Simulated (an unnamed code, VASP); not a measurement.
## InSb: VASP beside the unnamed code

The input INCAR:

```
SYSTEM = InSb
PREC     = Accurate       ! precision mode
ENCUT    = 500            ! plane-wave cutoff, eV
EDIFF    = 1E-6           ! SCF threshold, eV
ISMEAR   = 0              ! smearing method
SIGMA    = 0.15           ! smearing width, eV
LREAL    = .False.        ! projectors in reciprocal space
LASPH    = .True.         ! aspherical terms in the spheres
NELM     = 120            ! most SCF steps
ALGO     = Normal         ! electronic algorithm
ISIF     = 2              ! what is computed and relaxed
LWAVE    = .False.        ! write WAVECAR
LCHARG   = .False.        ! write CHGCAR
GGA      = PS             ! functional
NBANDS   = 16             ! bands
GGA_COMPAT= .False.
```

KPOINTS

```
Automatic mesh
0
Gamma
  12 12 12
  0 0 0
```

The input POSCAR:

```
InSb
1.0
    0.0000000000      3.1786285329      3.1786285329
    3.1786285329      0.0000000000      3.1786285329
    3.1786285329      3.1786285329      0.0000000000
In Sb
1 1
Direct
   -0.0159502752      0.0159502752     -0.0159502752
    0.7650408895      0.7349591105      0.7650408895
```

Input for the unnamed code:

```yaml
crystal:
  lattice:
    - [0.0, 3.1786285329, 3.1786285329]
    - [3.1786285329, 0.0, 3.1786285329]
    - [3.1786285329, 3.1786285329, 0.0]
  atoms:
    - { symbol: In, position: [-0.0159502752, 0.0159502752, -0.0159502752] }
    - { symbol: Sb, position: [0.7650408895, 0.7349591105, 0.7650408895] }
basis:
  ecutwfc: 420
kpoints:
  mp_grid: { grid: [12, 12, 12] }
hamiltonian:
  xc: pbesol
  pseudopotentials: { kind: paw, paw: { folder: soft_1 } }
scf:
  occupations: { method: gaussian, width: 0.15 }
output:
  forces: true
  stress: true
  eigenvalues: true
```

Change from the starting cell: mode 6 frozen in at -0.104 Å, equal normal strain along x, y and z -0.0250.

Alike in both runs: task single point; functional PBEsol; k mesh 12 × 12 × 12; occupations gaussian, width 0.15 eV; no spin polarisation.

```csv
,VASP,unnamed code
version,VASP 6.6.1,unnamed code
potentials or method,"VASP PAW PBE potentials, release 64 (In_d, Sb), cutoff 500 eV","scalar-relativistic, plane waves, PAW"
valence electrons in the cell,18,28
```

```csv
,VASP,unnamed code,unnamed code less VASP
gap on the k mesh at the Fermi level (eV),0.10,0.10,0.000
least direct gap on the mesh (eV),0.22,0.22,-0.006
pressure (GPa),4.6,4.6,-0.01
"traceless stress, the component that is largest in VASP (GPa)",5.00,4.99,-0.014
rms of the force components (eV/Å),0.890,0.886,-0.0040
```

VASP's potentials were made for PBE, not for PBEsol, and the unnamed code warns of the same on its side. Atom by atom the forces differ by 0.004 eV/Å (rms over components). VASP's potentials hold 18 valence electrons a cell and the unnamed code's 28, so a difference there can come from the potentials and not from the codes.

Neither program's run includes spin-orbit coupling.

Time and hardware:

|  | VASP | unnamed code |
| --- | --- | --- |
| wall time | not given | 14 s |
| run on | 1 core | 1 thread |
| processor | Intel Xeon 6975P-C | Intel Xeon 6975P-C (Granite Rapids) |
| launch command | `mpirun -np 1 vasp_std > vasp.out` | `dft run input.yaml --threads 1 --pin off --max-ram 2048MiB --backend cpu --events-out ev --progress --plain --runs-dir out` |

Each run was timed once on a host shared with other jobs, which can slow it. A time includes anything else that the run computed. The unnamed code was a development build.
